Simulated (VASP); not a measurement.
Write the native input for VASP 6.6.1 that does the following.

| Property | Result |
| --- | --- |
| Task | single point |
| Functional | LDA |
| Potentials or basis | VASP PAW LDA potentials, release 64 (Si, C) |
| Cutoff | 600 eV |
| k mesh | 12 × 12 × 4 |
| Occupations | gaussian, width 0.05 eV |
| Spin | no spin polarisation |
| Dipole correction | no |
| Further INCAR settings | ALGO = Normal; EDIFF = 1e-06; NBANDS = 26 |

The structure of SiC lies in POSCAR:

```
SiC
1.0
    3.0584677755      0.0000000000      0.0000000000
   -1.5292338877      2.6487107903      0.0000000000
    0.0000000000      0.0000000000     10.0120151167
Si C
4 4
Direct
    0.6873371001      0.3746742001      0.9378428256
    0.3126628999      0.6253257999      0.4378428256
   -0.0090300749     -0.0180601498      0.6879007609
    0.0090300749      0.0180601498      0.1879007609
    0.6604006245      0.3208012491      0.7498079005
    0.3395993755      0.6791987509      0.2498079005
   -0.0204531650     -0.0409063301      0.5004475130
    0.0204531650      0.0409063301      0.0004475130
```

This cell differs from its parent crystal: atoms displaced along a vibrational mode.

The input as run:

INCAR

```
ALGO = Normal
EDIFF = 1E-6
ENCUT = 600
GGA_COMPAT = False
ISIF = 2
ISMEAR = 0
LASPH = True
LCHARG = False
LREAL = False
LWAVE = False
NBANDS = 26
NELM = 120
PREC = Accurate
SIGMA = 0.05
```

KPOINTS

```
k-points
0
Gamma
  12 12 4
```

Potentials or basis: VASP PAW LDA potentials, release 64 (Si, C).

Command:

```console
$ cat potpaw_LDA.64/Si/POTCAR potpaw_LDA.64/C/POTCAR > POTCAR
$ mpirun -np 1 vasp_std > vasp.out
```

Results of the run:

| Property | Result |
| --- | --- |
| Pressure | 0.1 GPa |
| Largest force | 0.428 eV/Å |
| Band gap on the k mesh | 2.01 eV (least direct gap 3.16 eV) |

Caveat: the cell differs from its parent crystal (atoms displaced along a vibrational mode).

Run time: 3.2 min on 1 thread of Oxide Virtual Turin-like Processor, with other jobs on the host, peak memory 0.31 GiB.
